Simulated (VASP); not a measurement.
# Li4BrF3 (P4/m) in VASP: single point with PBE

Aim: the single point of Li4BrF3 with PBE.

Program: VASP 6.6.1. These are calculated values, not measurements. Logs are shortened: lines on timing, memory, paths and dates and some standing lists are left out, and cuts for length are marked.

### Step 1. The cell of the first run

The typed cell holds 8 atoms: a = 5.800 Å, b = 5.800 Å, c = 6.854 Å, α = 90.00°, β = 90.00°, γ = 90.00°.

The cell was generated, and may not be a known phase.

### Step 2. Single point, PBE

File INCAR:

```
SYSTEM = Li4BrF3
  PREC = Accurate
  ENCUT = 750
  EDIFF = 1E-6
  ISMEAR = 0
  SIGMA = 0.15
  LREAL = .FALSE.
  LASPH = .TRUE.
  NELM = 120
  ALGO = Normal
  ISIF = 2
  LWAVE = .FALSE.
  LCHARG = .FALSE.
  GGA = PE
  NBANDS = 30
  GGA_COMPAT = .FALSE.
```

File KPOINTS:

```
Automatic mesh
0
G
  3 3 2
  0 0 0
```

File POSCAR:

```
Li4BrF3
1.0
    5.7999368462      0.0000000000      0.0000000000
    0.0000000000      5.7999368462      0.0000000000
    0.0000000000      0.0000000000      6.8537690407
Li Br F
4 1 3
Direct
    0.2072348307      0.2084365012      0.5000000000
    0.7927651693      0.7915634988      0.5000000000
    0.7915634988      0.2072348307      0.5000000000
    0.2084365012      0.7927651693      0.5000000000
    0.0000000000      0.0000000000      0.0000000000
    0.0000000000      0.0000000000      0.6540452005
    0.0000000000      0.0000000000      0.3459547995
    0.5000000000      0.5000000000      0.0000000000
```

Potentials or basis: VASP PAW PBE potentials, release 64 (Li_sv, Br, F).

On the command line:

```
$ cat potpaw_PBE.64/Li_sv/POTCAR potpaw_PBE.64/Br/POTCAR potpaw_PBE.64/F/POTCAR > POTCAR
$ mpirun -np 1 vasp_std > vasp.out
```

OUTCAR:

```text
SYSTEM = Li4BrF3
   PREC = Accurate
   ENCUT = 750
   EDIFF = 1E-6
   ISMEAR = 0
   LREAL = .FALSE.
   LASPH = .TRUE.
   NELM = 120
   ISIF = 2
   GGA = PE

 ion  position               nearest neighbor table
   1  0.207  0.208  0.500-   6 2.01   7 2.01   3 2.41   4 2.41
   2  0.793  0.792  0.500-   6 2.01   7 2.01   3 2.41   4 2.41
   3  0.792  0.207  0.500-   6 2.01   7 2.01   1 2.41   2 2.41
   4  0.208  0.793  0.500-   6 2.01   7 2.01   1 2.41   2 2.41
   5  0.000  0.000  0.000-
   6  0.000  0.000  0.654-   1 2.01   2 2.01   3 2.01   4 2.01
   7  0.000  0.000  0.346-   1 2.01   2 2.01   3 2.01   4 2.01
   8  0.500  0.500  0.000-

  LATTYP: Found a simple tetragonal cell.
 ALAT       =     5.7999368462
 C/A-ratio  =     1.1816971844

  Lattice vectors:

 A1 = (   5.7999368462,   0.0000000000,   0.0000000000)
 A2 = (   0.0000000000,   5.7999368462,   0.0000000000)
 A3 = (   0.0000000000,   0.0000000000,   6.8537690407)

Analysis of symmetry for initial positions (statically):
=====================================================================
 Subroutine PRICEL returns:
 Original cell was already a primitive cell.

 Routine SETGRP: Setting up the symmetry group for a
 simple tetragonal supercell.

 Subroutine GETGRP returns: Found  8 space group operations
 (whereof  8 operations were pure point group operations)
 out of a pool of 16 trial point group operations.

The static configuration has the point symmetry C_4h.

Analysis of symmetry for dynamics (positions and initial velocities):
=====================================================================
 Subroutine PRICEL returns:
 Original cell was already a primitive cell.

 Routine SETGRP: Setting up the symmetry group for a
 simple tetragonal supercell.

 Subroutine GETGRP returns: Found  8 space group operations
 (whereof  8 operations were pure point group operations)
 out of a pool of 16 trial point group operations.

The dynamic configuration has the point symmetry C_4h.

 Subroutine INISYM returns: Found  8 space group operations
 (whereof  8 operations are pure point group operations),
 and found     1 'primitive' translations

----------------------------------------------------------------------------------------

                                     Primitive cell

  volume of cell :     230.5558

  direct lattice vectors                    reciprocal lattice vectors
     5.799936846  0.000000000  0.000000000     0.172415670  0.000000000  0.000000000
     0.000000000  5.799936846  0.000000000     0.000000000  0.172415670  0.000000000
     0.000000000  0.000000000  6.853769041     0.000000000  0.000000000  0.145905121

  length of vectors
     5.799936846  5.799936846  6.853769041     0.172415670  0.172415670  0.145905121

  position of ions in fractional coordinates (direct lattice)
     0.207234831  0.208436501  0.500000000
     0.792765169  0.791563499  0.500000000
     0.791563499  0.207234831  0.500000000
     0.208436501  0.792765169  0.500000000
     0.000000000  0.000000000  0.000000000
     0.000000000  0.000000000  0.654045201
     0.000000000  0.000000000  0.345954799
     0.500000000  0.500000000  0.000000000

  ion indices of the primitive-cell ions
   primitive index   ion index
                 1           1
                 2           2
                 3           3
                 4           4
                 5           5
                 6           6
                 7           7
                 8           8

----------------------------------------------------------------------------------------

 KPOINTS: Automatic mesh

Automatic generation of k-mesh.
 Grid dimensions read from file:
 generate k-points for:    3    3    2

 Generating k-lattice:

  Cartesian coordinates                     Fractional coordinates (reciprocal lattice)
     0.057471890  0.000000000  0.000000000     0.333333333  0.000000000  0.000000000
     0.000000000  0.057471890  0.000000000     0.000000000  0.333333333  0.000000000
     0.000000000  0.000000000  0.072952560     0.000000000  0.000000000  0.500000000

  Length of vectors
     0.057471890  0.057471890  0.072952560

  Shift w.r.t. Gamma in fractional coordinates (k-lattice)
     0.000000000  0.000000000  0.000000000

 Subroutine IBZKPT returns following result:
 ===========================================

 Found      6 irreducible k-points:

 Following reciprocal coordinates:
            Coordinates               Weight
  0.000000  0.000000  0.000000      1.000000
  0.333333  0.000000  0.000000      4.000000
  0.333333  0.333333  0.000000      4.000000
  0.000000  0.000000  0.500000      1.000000
  0.333333  0.000000  0.500000      4.000000
  0.333333  0.333333  0.500000      4.000000
   k-points           NKPTS =      6   k-points in BZ     NKDIM =      6   number of bands    NBANDS=     30
   number of dos      NEDOS =    301   number of ions     NIONS =      8
   total plane-waves  NPLWV = 186624
   dimension x,y,z NGX =    54 NGY =   54 NGZ =   64
   dimension x,y,z NGXF=   108 NGYF=  108 NGZF=  128
   ions per type =               4   1   3
   NGX,Y,Z   is equivalent  to a cutoff of  15.48, 15.48, 15.52 a.u.
   NGXF,Y,Z  is equivalent  to a cutoff of  30.96, 30.96, 31.05 a.u.
 SYSTEM =  Li4BrF3
   PREC   = accura    normal or accurate (medium, high low for compatibility)
   ISTART =      0    job   : 0-new  1-cont  2-samecut
   ICHARG =      2    charge: 1-file 2-atom 10-const
   ISPIN  =      1    spin polarized calculation?
   LNONCOLLINEAR =      F non collinear calculations
   LSORBIT =      F    spin-orbit coupling
   LASPH  =      T    aspherical Exc in radial PAW
   ENCUT  =  750.0 eV  55.12 Ry    7.42 a.u.  12.95 12.95 15.30*2*pi/ulx,y,z
   NELM   =    120;   NELMIN=  2; NELMDL= -5     # of ELM steps
   EDIFF  = 0.1E-05   stopping-criterion for ELM
   LREAL  =      F    real-space projection
   EDIFFG = 0.1E-04   stopping-criterion for IOM
   NSW    =      0    number of steps for IOM
   IBRION =     -1    ionic relax: 0-MD 1-quasi-New 2-CG
   NFREE  =      0    steps in history (QN), initial steepest desc. (CG)
   ISIF   =      2    stress and relaxation
   ISYM   =      2    0-nonsym 1-usesym 2-fastsym
   POTIM  = 0.5000    time-step for ionic-motion
   TEBEG  =    0.0;   TEEND  =   0.0 temperature during run
   PSTRESS=    0.0 pullay stress
   NELECT =      40.0000    total number of electrons
   NUPDOWN=      -1.0000    fix difference up-down
   EMIN   =  10.00;   EMAX   =-10.00  energy-range for DOS
   EFERMI =   0.00;   METHOD = LEGACY
   ISMEAR =     0;   SIGMA  =   0.15  broadening in eV -4-tet -1-fermi 0-gaus
   EFERMI_NEDOS =   21; number of points for ismear=-14 and -15
   IALGO  =     38    algorithm
   IMIX   =      4    mixing-type and parameters
     AMIX     =   0.40;   BMIX     =  1.00
     AMIX_MAG =   1.60;   BMIX_MAG =  1.00
  volume/ion in A,a.u.               =      28.82       194.48
  Fermi-wavevector in a.u.,A,eV,Ry     =   0.913067  1.725447 11.343069  0.833692
  Thomas-Fermi vector in A             =   2.037536
   LORBIT       =      0    0 simple, 1 ext, 2 COOP (PROOUT), +10 PAW based schemes
   GGA     = PE    functional components
   LHFCALC =     F    Hartree Fock is set to
   AEXX    =    0.0000 exact exchange contribution
   IVDW    =     0    specifies the selected vdW correction
   LEPSILON=     F    determine dielectric tensor
   LRPA    =     F    only Hartree local field effects (RPA)
 non-spin polarized calculation
 Gauss-broadening in eV      SIGMA  =   0.15
  energy-cutoff  :      750.00
  volume of cell :      230.56
 maximum number of plane-waves:     10782
 NGX is ok and might be reduce to    54

 number of electron      40.0000008 magnetization

 Free energy of the ion-electron system (eV)
  ---------------------------------------------------
  ext. energy  EPLUGINS =         0.00000000
  ---------------------------------------------------
  free energy    TOTEN  =       -22.29001216 eV

  energy without entropy =      -22.22395641  energy(sigma->0) =      -22.25698428

 E-fermi :  -1.6511     XC(G=0):  -5.7702

 val. band max:       -1.7080654399   @ k =   0.0000   0.0000   0.5000
 cond. band min:      -1.6330016252   @ k =   0.3333   0.3333   0.0000
 fundamental gap:      0.0750638147
 Fermi energy:        -1.6511380381

 k-point     1 :       0.0000    0.0000    0.0000
  band No.  band energies     occupation
      1     -49.6178      2.00000
      2     -49.5793      2.00000
      3     -49.5793      2.00000
      4     -49.5455      2.00000
      5     -26.5438      2.00000
      6     -25.6199      2.00000
[... 22 lines left out ...]
     29       4.4890      0.00000
     30       4.9785      0.00000

 k-point     2 :       0.3333    0.0000    0.0000
  band No.  band energies     occupation
      1     -49.6172      2.00000
      2     -49.5800      2.00000
      3     -49.5788      2.00000
      4     -49.5460      2.00000
      5     -26.5438      2.00000
      6     -25.6199      2.00000
[... 22 lines left out ...]
     29       4.7553      0.00000
     30       5.2846      0.00000

 k-point     3 :       0.3333    0.3333    0.0000
  band No.  band energies     occupation
      1     -49.6166      2.00000
      2     -49.5794      2.00000
      3     -49.5794      2.00000
      4     -49.5466      2.00000
      5     -26.5438      2.00000
      6     -25.6199      2.00000
[... 22 lines left out ...]
     29       4.2037      0.00000
     30       5.1762      0.00000

 k-point     4 :       0.0000    0.0000    0.5000
  band No.  band energies     occupation
      1     -49.6178      2.00000
      2     -49.5793      2.00000
      3     -49.5793      2.00000
      4     -49.5455      2.00000
      5     -26.5380      2.00000
      6     -25.6288      2.00000
[... 22 lines left out ...]
     29       4.6751      0.00000
     30       5.2662      0.00000

 k-point     5 :       0.3333    0.0000    0.5000
  band No.  band energies     occupation
      1     -49.6172      2.00000
      2     -49.5800      2.00000
      3     -49.5788      2.00000
      4     -49.5460      2.00000
      5     -26.5379      2.00000
      6     -25.6288      2.00000
[... 22 lines left out ...]
     29       5.0007      0.00000
     30       5.2777      0.00000

 k-point     6 :       0.3333    0.3333    0.5000
  band No.  band energies     occupation
      1     -49.6166      2.00000
      2     -49.5794      2.00000
      3     -49.5794      2.00000
      4     -49.5466      2.00000
      5     -26.5379      2.00000
      6     -25.6287      2.00000
[... 22 lines left out ...]
     29       4.1903      0.00000
     30       5.1107      0.00000

------------------------ aborting loop because EDIFF is reached ----------------------------------------

  FORCE on cell =-STRESS in cart. coord.  units (eV):
  Direction    XX          YY          ZZ          XY          YZ          ZX
  --------------------------------------------------------------------------------------
  -------------------------------------------------------------------------------------
  Total        0.2393067      0.2393067      0.0277168      0.0000000      0.0000000     -0.0000000
  in kB        1.6629890      1.6629890      0.1926096      0.0000002      0.0000000     -0.0000000
  external PRESSURE =       1.1728626 kB  Pullay stress =       0.0000000 kB

 VOLUME and BASIS-vectors are now :
 -----------------------------------------------------------------------------
  energy-cutoff  :      750.00
  volume of cell :      230.56
      direct lattice vectors                 reciprocal lattice vectors
     5.799936846  0.000000000  0.000000000     0.172415670  0.000000000  0.000000000
     0.000000000  5.799936846  0.000000000     0.000000000  0.172415670  0.000000000
     0.000000000  0.000000000  6.853769041     0.000000000  0.000000000  0.145905121

 POSITION                                       TOTAL-FORCE (eV/Angst)
 -----------------------------------------------------------------------------------
      1.20195      1.20892      3.42688        -0.003958     -0.004994     -0.000000
      4.59799      4.59102      3.42688         0.003958      0.004994      0.000000
      4.59102      1.20195      3.42688         0.004994     -0.003958     -0.000000
      1.20892      4.59799      3.42688        -0.004994      0.003958      0.000000
      0.00000      0.00000      0.00000         0.000000      0.000000      0.000000
      0.00000      0.00000      4.48267         0.000000      0.000000      0.052275
      0.00000      0.00000      2.37109         0.000000      0.000000     -0.052275
      2.89997      2.89997      0.00000         0.000000      0.000000      0.000000
 -----------------------------------------------------------------------------------
    total drift:                                0.000000      0.000000      0.000000

  FREE ENERGIE OF THE ION-ELECTRON SYSTEM (eV)
  ---------------------------------------------------
  free  energy   TOTEN  =       -22.2900121614 eV

  energy  without entropy=      -22.2239564069  energy(sigma->0) =      -22.25698428
```

Run time: 2.1 min. Hardware: 1 thread of Intel Xeon (Emerald Rapids), shared host; peak memory 0.46 GiB.

Results:

| Quantity | Value |
| --- | --- |
| Free energy | -22.2900 eV |
| Pressure | 0.1 GPa |
| Largest force | 0.052 eV/Å |
| Band gap on the k mesh | zero (bands 20 and 21 overlap by 0.08 eV) |

Forces on the atoms (eV/Å):
```
Li  -0.004 -0.005  0.000
Li   0.004  0.005  0.000
Li   0.005 -0.004  0.000
Li  -0.005  0.004  0.000
Br   0.000  0.000  0.000
F    0.000  0.000  0.052
F    0.000  0.000 -0.052
F    0.000  0.000  0.000
```

Stress tensor (GPa, compression positive):
```
0.17 0.00 0.00
0.00 0.17 0.00
0.00 0.00 0.02
```

Levels at points of the mesh, in eV from the Fermi level:
| k point | band 16 | band 17 | band 18 | band 19 | band 20 | band 21 | band 22 | band 23 | band 24 | band 25 |
| --- | --- | --- | --- | --- | --- | --- | --- | --- | --- | --- |
| (0.00, 0.00, 0.00) | -1.12 | -0.78 | -0.63 | -0.22 | -0.22 | 0.16 | 0.61 | 3.40 | 3.89 | 3.89 |
| (0.00, 0.00, 0.50) | -1.09 | -1.09 | -0.48 | -0.22 | -0.22 | -0.06 | 0.63 | 2.65 | 3.82 | 3.82 |

Caveat: the k points lie up to 0.46 Å⁻¹ apart; semilocal functionals underestimate gaps, and a narrow one can read as zero.

The gap in the log of VASP goes by the Fermi energy; the results here count the filled bands.